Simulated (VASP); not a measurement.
# PbS (Fm-3m) in VASP: further runs

PbS is run at these levels: PBE; tasks: relaxation of cell and atoms, single point.

All numbers are computed with VASP 6.6.1; they aren't measurements. Logs are shortened: lines on timing, memory, paths and dates and some standing lists are left out, and cuts for length are marked.

## 1. The cell of the first run

It takes space group Fm-3m (No. 225, cubic). The conventional cell has a = 6.033 Å, b = 6.033 Å, c = 6.033 Å, α = 90.00°, β = 90.00°, γ = 90.00°. Pb (site symmetry m-3m) has 6 S at 3.02 Å within 4.0 Å. S (site symmetry m-3m) has 6 Pb at 3.02 Å within 4.0 Å.

## 2. Relaxation of cell and atoms, PBE

File INCAR:

```
SYSTEM = PbS
  PREC = Accurate
  ENCUT = 500
  EDIFF = 1E-7
  ISMEAR = 0
  SIGMA = 0.02
  LREAL = .False.
  LASPH = .True.
  NELM = 120
  ALGO = Normal
  ISIF = 3
  LWAVE = .False.
  LCHARG = .False.
  GGA = PE
  IBRION = 2
  NSW = 50
  EDIFFG = -0.003
  GGA_COMPAT = .False.
  NELMIN = 4
```

File KPOINTS:

```
regular mesh
0
Gamma
  10 10 10
  0 0 0
```

File POSCAR:

```
PbS
1.0
    0.0000000000      3.0165275312      3.0165275312
    3.0165275312      0.0000000000      3.0165275312
    3.0165275312      3.0165275312      0.0000000000
Pb S
1 1
Direct
    0.0000000000      0.0000000000      0.0000000000
    0.5000000000      0.5000000000      0.5000000000
```

Potentials or basis: VASP PAW PBE potentials, release 64 (Pb_d, S).

Run with:

```bash
cat potpaw_PBE.64/Pb_d/POTCAR potpaw_PBE.64/S/POTCAR > POTCAR
mpirun -np 1 vasp_std > vasp.out
```

OUTCAR:

```text
SYSTEM = PbS
   PREC = Accurate
   ENCUT = 500
   EDIFF = 1E-7
   ISMEAR = 0
   LREAL = .False.
   LASPH = .True.
   NELM = 120
   ISIF = 3
   GGA = PE
   IBRION = 2
   NSW = 50
   EDIFFG = -0.003
   NELMIN = 4

 ion  position               nearest neighbor table
   1  0.000  0.000  0.000-   2 3.02   2 3.02   2 3.02   2 3.02   2 3.02   2 3.02
   2  0.500  0.500  0.500-   1 3.02   1 3.02   1 3.02   1 3.02   1 3.02   1 3.02

  LATTYP: Found a face centered cubic cell.
 ALAT       =     6.0330550624

  Lattice vectors:

 A1 = (   0.0000000000,   3.0165275312,   3.0165275312)
 A2 = (   3.0165275312,   0.0000000000,   3.0165275312)
 A3 = (   3.0165275312,   3.0165275312,   0.0000000000)

Analysis of symmetry for initial positions (statically):
=====================================================================
 Subroutine PRICEL returns:
 Original cell was already a primitive cell.

 Routine SETGRP: Setting up the symmetry group for a
 face centered cubic supercell.

 Subroutine GETGRP returns: Found 48 space group operations
 (whereof 48 operations were pure point group operations)
 out of a pool of 48 trial point group operations.

The static configuration has the point symmetry O_h .

Analysis of symmetry for dynamics (positions and initial velocities):
=====================================================================
 Subroutine PRICEL returns:
 Original cell was already a primitive cell.

 Routine SETGRP: Setting up the symmetry group for a
 face centered cubic supercell.

 Subroutine GETGRP returns: Found 48 space group operations
 (whereof 48 operations were pure point group operations)
 out of a pool of 48 trial point group operations.

The dynamic configuration has the point symmetry O_h .

 Subroutine INISYM returns: Found 48 space group operations
 (whereof 48 operations are pure point group operations),
 and found     1 'primitive' translations

----------------------------------------------------------------------------------------

                                     Primitive cell

  volume of cell :      54.8974

  direct lattice vectors                    reciprocal lattice vectors
     0.000000000  3.016527531  3.016527531    -0.165753501  0.165753501  0.165753501
     3.016527531  0.000000000  3.016527531     0.165753501 -0.165753501  0.165753501
     3.016527531  3.016527531  0.000000000     0.165753501  0.165753501 -0.165753501

  length of vectors
     4.266014146  4.266014146  4.266014146     0.287093486  0.287093486  0.287093486

  position of ions in fractional coordinates (direct lattice)
     0.000000000  0.000000000  0.000000000
     0.500000000  0.500000000  0.500000000

  ion indices of the primitive-cell ions
   primitive index   ion index
                 1           1
                 2           2

----------------------------------------------------------------------------------------

 KPOINTS: regular mesh

Automatic generation of k-mesh.
 Grid dimensions read from file:
 generate k-points for:   10   10   10

 Generating k-lattice:

  Cartesian coordinates                     Fractional coordinates (reciprocal lattice)
    -0.016575350  0.016575350  0.016575350     0.100000000  0.000000000  0.000000000
     0.016575350 -0.016575350  0.016575350     0.000000000  0.100000000  0.000000000
     0.016575350  0.016575350 -0.016575350     0.000000000  0.000000000  0.100000000

  Length of vectors
     0.028709349  0.028709349  0.028709349

  Shift w.r.t. Gamma in fractional coordinates (k-lattice)
     0.000000000  0.000000000  0.000000000

 Subroutine IBZKPT returns following result:
 ===========================================

 Found     47 irreducible k-points:

 Following reciprocal coordinates:
            Coordinates               Weight
  0.000000  0.000000  0.000000      1.000000
  0.100000  0.000000  0.000000      8.000000
  0.200000  0.000000  0.000000      8.000000
  0.300000  0.000000  0.000000      8.000000
  0.400000  0.000000  0.000000      8.000000
  0.500000  0.000000  0.000000      4.000000
[... 16 lines left out ...]
  0.300000  0.300000  0.000000      6.000000
  0.400000  0.300000  0.000000     24.000000
 [... further k-points ...]
   k-points           NKPTS =     47   k-points in BZ     NKDIM =     47   number of bands    NBANDS=     14
   number of dos      NEDOS =    301   number of ions     NIONS =      2
   total plane-waves  NPLWV =  32768
   dimension x,y,z NGX =    32 NGY =   32 NGZ =   32
   dimension x,y,z NGXF=    64 NGYF=   64 NGZF=   64
   ions per type =               1   1
   NGX,Y,Z   is equivalent  to a cutoff of  12.47, 12.47, 12.47 a.u.
   NGXF,Y,Z  is equivalent  to a cutoff of  24.94, 24.94, 24.94 a.u.
 SYSTEM =  PbS
   PREC   = accura    normal or accurate (medium, high low for compatibility)
   ISTART =      0    job   : 0-new  1-cont  2-samecut
   ICHARG =      2    charge: 1-file 2-atom 10-const
   ISPIN  =      1    spin polarized calculation?
   LNONCOLLINEAR =      F non collinear calculations
   LSORBIT =      F    spin-orbit coupling
   LASPH  =      T    aspherical Exc in radial PAW
   ENCUT  =  500.0 eV  36.75 Ry    6.06 a.u.   7.78  7.78  7.78*2*pi/ulx,y,z
   NELM   =    120;   NELMIN=  4; NELMDL= -5     # of ELM steps
   EDIFF  = 0.1E-06   stopping-criterion for ELM
   LREAL  =      F    real-space projection
   EDIFFG = -.3E-02   stopping-criterion for IOM
   NSW    =     50    number of steps for IOM
   IBRION =      2    ionic relax: 0-MD 1-quasi-New 2-CG
   NFREE  =      1    steps in history (QN), initial steepest desc. (CG)
   ISIF   =      3    stress and relaxation
   ISYM   =      2    0-nonsym 1-usesym 2-fastsym
   POTIM  = 0.5000    time-step for ionic-motion
   TEBEG  =    0.0;   TEEND  =   0.0 temperature during run
   PSTRESS=    0.0 pullay stress
   NELECT =      20.0000    total number of electrons
   NUPDOWN=      -1.0000    fix difference up-down
   EMIN   =  10.00;   EMAX   =-10.00  energy-range for DOS
   EFERMI =   0.00;   METHOD = LEGACY
   ISMEAR =     0;   SIGMA  =   0.02  broadening in eV -4-tet -1-fermi 0-gaus
   EFERMI_NEDOS =   21; number of points for ismear=-14 and -15
   IALGO  =     38    algorithm
   IMIX   =      4    mixing-type and parameters
     AMIX     =   0.40;   BMIX     =  1.00
     AMIX_MAG =   1.60;   BMIX_MAG =  1.00
  volume/ion in A,a.u.               =      27.45       185.23
  Fermi-wavevector in a.u.,A,eV,Ry     =   1.169232  2.209529 18.600587  1.367105
  Thomas-Fermi vector in A             =   2.305708
   LORBIT       =      0    0 simple, 1 ext, 2 COOP (PROOUT), +10 PAW based schemes
   GGA     = PE    functional components
   LHFCALC =     F    Hartree Fock is set to
   AEXX    =    0.0000 exact exchange contribution
   IVDW    =     0    specifies the selected vdW correction
   LEPSILON=     F    determine dielectric tensor
   LRPA    =     F    only Hartree local field effects (RPA)
 conjugate gradient relaxation of ions
 non-spin polarized calculation
 Gauss-broadening in eV      SIGMA  =   0.02
  energy-cutoff  :      500.00
  volume of cell :       54.90
 maximum number of plane-waves:      1411
   NGX = 15   NGY = 15   NGZ = 15

--------------------------------------- Ionic step        1  -------------------------------------------

 number of electron      20.0000005 magnetization

 Free energy of the ion-electron system (eV)
  ---------------------------------------------------
  ext. energy  EPLUGINS =         0.00000000
  ---------------------------------------------------
  free energy    TOTEN  =        -8.76817989 eV

  energy without entropy =       -8.76817989  energy(sigma->0) =       -8.76817989

------------------------ aborting loop because EDIFF is reached ----------------------------------------

  FORCE on cell =-STRESS in cart. coord.  units (eV):
  Direction    XX          YY          ZZ          XY          YZ          ZX
  --------------------------------------------------------------------------------------
  -------------------------------------------------------------------------------------
  Total       -0.2335336     -0.2335336     -0.2335336      0.0000000      0.0000000      0.0000000
  in kB       -6.8156634     -6.8156634     -6.8156634      0.0000000      0.0000000      0.0000000
  external PRESSURE =      -6.8156634 kB  Pullay stress =       0.0000000 kB
[... 57 lines left out ...]
  energy  without entropy=       -8.7696339257  energy(sigma->0) =       -8.76963393

--------------------------------------- Ionic step        3  -------------------------------------------

 number of electron      20.0000003 magnetization

 Free energy of the ion-electron system (eV)
  ---------------------------------------------------
  ext. energy  EPLUGINS =         0.00000000
  ---------------------------------------------------
  free energy    TOTEN  =        -8.76975283 eV

  energy without entropy =       -8.76975283  energy(sigma->0) =       -8.76975283

 E-fermi :   5.4142     XC(G=0):  -9.5062

 val. band max:        5.2989623465   @ k =   0.5000   0.0000   0.0000
 cond. band min:       5.7938175050   @ k =   0.5000   0.0000   0.0000
 fundamental gap:      0.4948551585
 Fermi energy:         5.4141765363

 k-point     1 :       0.0000    0.0000    0.0000
  band No.  band energies     occupation
      1     -11.4319      2.00000
      2     -11.4319      2.00000
      3     -11.4319      2.00000
      4     -11.4145      2.00000
      5     -11.4145      2.00000
      6      -7.9283      2.00000
      7      -0.7674      2.00000
      8       3.3482      2.00000
      9       3.3482      2.00000
     10       3.3482      2.00000
     11      10.4369      0.00000
     12      10.4369      0.00000
     13      10.4369      0.00000
     14      12.1610      0.00000
[... 375 lines left out ...]
 k-point    24 :       0.4000    0.3000    0.0000
  band No.  band energies     occupation
      1     -11.5002      2.00000
      2     -11.4459      2.00000
      3     -11.4029      2.00000
      4     -11.3924      2.00000
      5     -11.3877      2.00000
      6      -6.7806      2.00000
      7      -2.1566      2.00000
      8       1.9676      2.00000
      9       2.4466      2.00000
     10       2.6033      2.00000
     11       9.0609      0.00000
     12       9.6053      0.00000
     13      10.1969      0.00000
     14      10.6996      0.00000

 [... further k-points ...]

------------------------ aborting loop because EDIFF is reached ----------------------------------------

  FORCE on cell =-STRESS in cart. coord.  units (eV):
  Direction    XX          YY          ZZ          XY          YZ          ZX
  --------------------------------------------------------------------------------------
  -------------------------------------------------------------------------------------
  Total        0.0001782      0.0001782      0.0001782      0.0000000      0.0000000      0.0000000
  in kB        0.0052693      0.0052693      0.0052693      0.0000000      0.0000000      0.0000000
  external PRESSURE =       0.0052693 kB  Pullay stress =       0.0000000 kB
[... 17 lines left out ...]
  FREE ENERGIE OF THE ION-ELECTRON SYSTEM (eV)
  ---------------------------------------------------
  free  energy   TOTEN  =        -8.7697528295 eV

  energy  without entropy=       -8.7697528295  energy(sigma->0) =       -8.76975283

 reached required accuracy - stopping structural energy minimisation
```

Wall time 51 s (1 thread of Intel Xeon 8481C, shared host); peak memory 0.2 GiB.

What came out:

```
Free energy                           : -8.7698 eV
Relaxed volume                        : 27.09 Å³/atom
Relaxed cell                          : a = 4.247 Å, b = 4.247 Å, c = 4.247 Å, α = 60.00°, β = 60.00°, γ = 60.00°
Space group after relaxing (to 0.1 Å) : Fm-3m (No. 225)
Energy gained by relaxing             : 0.8 meV/atom
Ionic steps                           : 3
Pressure after relaxing               : 0.0 GPa
Band gap on the k mesh                : 0.49 eV
```

Step by step:
```csv
step,energy change (eV),largest force (eV/Å),pressure (GPa),volume (Å³)
1,0.0000,0.0000,-0.68,54.90
2,-0.0015,0.0000,0.20,53.97
3,-0.0016,0.0000,0.00,54.17
```

Final structure:
```xyz
2
Lattice="0.0000 3.0032 3.0032 3.0032 0.0000 3.0032 3.0032 3.0032 0.0000" Properties=species:S:1:pos:R:3 pbc="T T T"
Pb    0.0000    0.0000    0.0000
S     3.0032    3.0032    3.0032
```

Levels at points of the mesh, in eV from the valence-band top:
```tsv
k point	band 6	band 7	band 8	band 9	band 10	band 11	band 12	band 13	band 14
(0.00, 0.00, 0.00)	-13.23	-6.07	-1.95	-1.95	-1.95	5.14	5.14	5.14	6.86
(0.50, 0.00, 0.00)	-12.08	-8.60	-1.59	-1.59	0.00	0.49	2.08	2.08	8.65
(0.50, 0.50, 0.00)	-11.71	-7.11	-4.84	-3.16	-3.16	4.06	5.49	5.58	5.58
```

Caveat: spin-orbit coupling is left out, which moves the levels of the heavy elements. A k mesh can miss the band edges.

## 3. Single point, PBE (26.31 Å³/atom)

This run uses another cell than the first one, of 26.31 Å³/atom.

File INCAR:

```
  PREC = Accurate
  ENCUT = 500
  EDIFF = 1E-6
  ISMEAR = 0
  SIGMA = 0.02
  LREAL = F
  LASPH = T
  NELM = 120
  ALGO = Normal
  ISIF = 2
  LWAVE = F
  LCHARG = T
  GGA = PE
  LELF = T
  LVHAR = T
  NBANDS = 17
  GGA_COMPAT = F
```

File KPOINTS:

```
Automatic mesh
0
Gamma
  10 10 10
```

File POSCAR:

```
PbS
1.0
    0.0000000000      2.9743642291      2.9743642291
    2.9743642291      0.0000000000      2.9743642291
    2.9743642291      2.9743642291      0.0000000000
Pb S
1 1
Direct
    0.0000000000      0.0000000000      0.0000000000
    0.5000000000      0.5000000000      0.5000000000
```

Potentials or basis: VASP PAW PBE potentials, release 64 (Pb_d, S).

Run with:

```bash
cat potpaw_PBE.64/Pb_d/POTCAR potpaw_PBE.64/S/POTCAR > POTCAR
mpirun -np 1 vasp_std > vasp.out
```

Run time: 14 s. Hardware: 1 thread of Intel Xeon 8481C, shared host; peak memory 0.19 GiB.

Results (log left out):

| Item | Value |
| --- | --- |
| Free energy | -8.7611 eV |
| Pressure | 1.6 GPa |
| Band gap on the k mesh | 0.40 eV |

Levels at points of the mesh, in eV from the valence-band top:
```tsv
k point	band 7	band 8	band 9	band 10	band 11	band 12	band 13	band 14
(0.00, 0.00, 0.00)	-6.04	-2.12	-2.12	-2.12	5.20	5.20	5.20	6.76
(0.50, 0.00, 0.00)	-8.79	-1.74	-1.74	0.00	0.40	1.99	1.99	8.66
(0.50, 0.50, 0.00)	-7.18	-5.11	-3.38	-3.38	3.91	5.56	5.66	5.66
```

Caveat: spin-orbit coupling is left out, which moves the levels of the heavy elements.

## 4. Single point, PBE (27.94 Å³/atom)

This run uses another cell than the first one, of 27.94 Å³/atom.

File INCAR:

```
  PREC = Accurate
  ENCUT = 500
  EDIFF = 1E-6
  ISMEAR = 0
  SIGMA = 0.02
  LREAL = False
  LASPH = True
  NELM = 120
  ALGO = Normal
  ISIF = 2
  LWAVE = False
  LCHARG = False
  GGA = PE
  NBANDS = 17
  GGA_COMPAT = False
```

KPOINTS is that of step 3.

File POSCAR:

```
PbS
1.0
    0.0000000000      3.0344685889      3.0344685889
    3.0344685889      0.0000000000      3.0344685889
    3.0344685889      3.0344685889      0.0000000000
Pb S
1 1
Direct
    0.0000000000      0.0000000000      0.0000000000
    0.5000000000      0.5000000000      0.5000000000
```

Run with:

```bash
cat potpaw_PBE.64/Pb_d/POTCAR potpaw_PBE.64/S/POTCAR > POTCAR
mpirun -np 1 vasp_std > vasp.out
```

Wall time 26 s (1 thread of Intel Xeon 8481C, shared host); peak memory 0.2 GiB.

It converged, with:

- Free energy: -8.7617 eV
- Pressure: -1.5 GPa
- Band gap on the k mesh: 0.59 eV

Levels at points of the mesh, in eV from the valence-band top:
| k point | band 6 | band 7 | band 8 | band 9 | band 10 | band 11 | band 12 | band 13 | band 14 | band 15 |
| --- | --- | --- | --- | --- | --- | --- | --- | --- | --- | --- |
| (0.00, 0.00, 0.00) | -12.94 | -6.10 | -1.78 | -1.78 | -1.78 | 5.07 | 5.07 | 5.07 | 6.96 | 6.96 |
| (0.50, 0.00, 0.00) | -11.86 | -8.41 | -1.44 | -1.44 | 0.00 | 0.59 | 2.16 | 2.16 | 8.64 | 10.29 |
| (0.50, 0.50, 0.00) | -11.54 | -7.05 | -4.56 | -2.94 | -2.94 | 4.22 | 5.41 | 5.49 | 5.49 | 11.18 |

Caveat: spin-orbit coupling is left out, which moves the levels of the heavy elements. A k mesh can miss the band edges.

## 5. The runs side by side

| task | cell | gap on the mesh (eV) | pressure (GPa) |
| --- | --- | --- | --- |
| relaxation of cell and atoms | relaxed from a = 4.266 Å, angles 60.0°, 2 atoms | 0.49 | 0.0 |
| single point | a = 4.206 Å, angles 60.0°, 2 atoms | 0.40 | 1.6 |
| single point | a = 4.291 Å, angles 60.0°, 2 atoms | 0.59 | -1.5 |

Alike in all rows: level PBE; potentials or basis VASP PAW PBE potentials, release 64 (Pb_d, S); no spin polarisation; k mesh 10 × 10 × 10; cutoff (eV) 500; smearing gaussian 0.02 eV.

Caveats: spin-orbit coupling is left out, which moves the levels of the heavy elements.

Total energies depend on the potentials used, so only differences within one code and one set of settings carry meaning.
